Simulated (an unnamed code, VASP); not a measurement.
## One calculation of InAs, two programs

```
In As
1.0
     0.00000    3.05459    3.05459
     3.05459    0.00000    3.05459
     3.05459    3.05459    0.00000
In As
1 1
Direct
  0.00000 0.00000 0.00000
  0.25000 0.25000 0.25000
```

Alike in both runs: task single point; functional PBE; k mesh 6 × 6 × 6; occupations fermi-dirac, width 0.02 eV; no spin polarisation.

|  | VASP | unnamed code |
| --- | --- | --- |
| version | VASP 6.6.1 | unnamed code |
| potentials or method | VASP PAW PBE potentials, release 64 (In_d, As) | plane waves |
| plane-wave cutoff (eV) | 500 | 420 |
| valence electrons in the cell | 18 | 28 |

```tsv
	VASP	unnamed code	unnamed code less VASP
pressure (GPa)	2.1	2.1	-0.06
```

VASP's potentials hold 18 valence electrons a cell and the unnamed code's 28, so a difference there can come from the potentials and not from the codes.

How long it took:

- unnamed code: 5.8 s of wall time on 4 threads (processor not recorded), started by `dft run input.yaml --threads 4 --pin off --max-ram 3686MiB --backend cpu --events-out ev --progress --plain --runs-dir out`.

Each time is that of a single run on a shared host, so it is rough. A run may also have computed things that aren't shown. The unnamed code was a development build. These times show the scale of the cost.
